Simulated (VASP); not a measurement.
## Rh: single point with PBE

Rh:

```
Rh
1.0
     0.00000    2.73366    2.73366
     2.73366    0.00000    2.73366
     2.73366    2.73366    0.00000
Rh
2
Direct
  0.00000 0.00000 0.00000
  0.25000 0.25000 0.25000
```

This isn't the form of Rh at room conditions, which is fcc.

```
Program             : VASP 6.6.1
Task                : single point
Functional          : PBE
Potentials or basis : VASP PAW PBE potentials, release 64 (Rh_pv)
Cutoff              : 520 eV
k mesh              : 11 × 11 × 11
Occupations         : fermi-dirac, width 0.08 eV
Spin                : no spin polarisation
```

```
Pressure               : 3.7 GPa
Band gap on the k mesh : zero (bands 15 and 16 overlap by 1.16 eV)
```

Levels at points of the mesh, in eV from the Fermi level:
| k point | band 12 | band 13 | band 14 | band 15 | band 16 | band 17 | band 18 | band 19 |
| --- | --- | --- | --- | --- | --- | --- | --- | --- |
| (0.00, 0.00, 0.00) | -4.00 | -1.47 | -1.47 | -1.47 | 0.39 | 0.39 | 12.61 | 12.84 |

Run time: 86 s on 1 thread of AMD EPYC 7R13 (shared host), peak memory 0.16 GiB.

Caveat: the cell stands under pressure.
